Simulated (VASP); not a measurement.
Here is a VASP 6.6.1 calculation.

The input INCAR:

```
PREC     = Accurate       # precision mode
ENCUT    = 520            # plane-wave cutoff, eV
EDIFF    = 1E-6           # SCF threshold, eV
ISMEAR   = -1             # smearing method
SIGMA    = 0.05           # smearing width, eV
LREAL    = F              # projectors in reciprocal space
LASPH    = T              # aspherical terms in the spheres
NELM     = 120            # most SCF steps
ALGO     = Normal         # electronic algorithm
ISIF     = 2              # what is computed and relaxed
LWAVE    = F              # write WAVECAR
LCHARG   = T              # write CHGCAR
GGA      = PE             # functional
LELF     = T              # ELF
LVHAR    = T            
NELECT   = 104.0        
NBANDS   = 68             # bands
GGA_COMPAT= F
```

File KPOINTS:

```
regular mesh
0
Gamma
  2 2 2
```

POSCAR

```
Mg15Si4Ge4
1.0
   -4.4888990000     -2.5916670000      7.3261030000
    4.4888990000     -2.5916670000      7.3261030000
    0.0000000000      5.1833340000      7.3261030000
Mg Si Ge
15 4 4
Direct
    0.3880875433      0.3607088921      0.3752663848
    0.8984532522      0.8343172581      0.8781537424
    0.1451932608      0.1263690458      0.0983342128
    0.6323403473      0.6523229755      0.5979200916
    0.8986552703      0.8634796069      0.3534919438
    0.6321738337      0.6277406754      0.1184717898
    0.1592011474      0.1383942636      0.6032928239
    0.8950138548      0.3561512072      0.8573638517
    0.4045745027      0.8697219698      0.3755984307
    0.5898186774      0.1100351046      0.6788464629
    0.1459388263      0.5867596155      0.1143685459
    0.3758558383      0.8371493537      0.9103610778
    0.8746068953      0.3573531099      0.3440893623
    0.1070454716      0.6230294579      0.6008509393
    0.6171215124      0.1223008448      0.1028944926
    0.0247307010     -0.0434597395     -0.0290043881
    0.5206933880      0.4695004340     -0.0175075247
    0.5495710357      0.0020871203      0.4792309811
    0.0306950764      0.4996742181      0.4560077739
    0.5099103967      0.4795688809      0.4927139156
    0.0528580828     -0.0258917398      0.4905120490
    0.0382065735      0.4702501547     -0.0342346213
    0.4599602719     -0.0407415705      0.0356479583
```

Potentials or basis: VASP PAW PBE potentials, release 64 (Mg, Si, Ge_d).

Launch:

```sh
$ cat potpaw_PBE.64/Mg/POTCAR potpaw_PBE.64/Si/POTCAR potpaw_PBE.64/Ge_d/POTCAR > POTCAR
$ mpirun -np 1 vasp_std > vasp.out
```

Problem. Predict the largest force.

Solution. 2.733 eV/Å.

Forces on the atoms (eV/Å):
```
Mg  -0.166 -1.157  0.271
Mg   0.282 -0.473 -0.658
Mg   0.891  0.955 -0.545
Mg  -1.034  1.036 -0.463
Mg   0.096 -0.846  0.352
Mg  -1.284  0.563 -0.846
Mg  -0.471  0.563 -0.767
Mg   0.394  0.391 -0.298
Mg  -0.263  0.560 -0.353
Mg   0.106 -0.704  0.582
Mg  -0.478 -0.842 -0.423
Mg  -0.406 -0.322 -1.355
Mg  -0.186  0.452  0.263
Mg  -0.803 -0.092  1.175
Mg  -0.329 -0.224 -0.051
Si   0.945  0.121  1.119
Si   0.396 -0.428  0.603
Si   0.630  0.384 -0.661
Si   0.461  1.244 -0.571
Ge   0.160 -0.003  0.744
Ge   1.285  0.249 -0.292
Ge   0.903  0.052  0.170
Ge  -1.128 -1.478  2.004
```

Caveat: the k points lie up to 0.43 Å⁻¹ apart; the cell carries a net charge on a neutralising background, which shifts energy and pressure.

Run time: the PBE single point behind this (23 atoms in its input) took 12 min of wall time on one MPI rank of virtual AMD Turin. The host was shared with other jobs, which can slow a run.
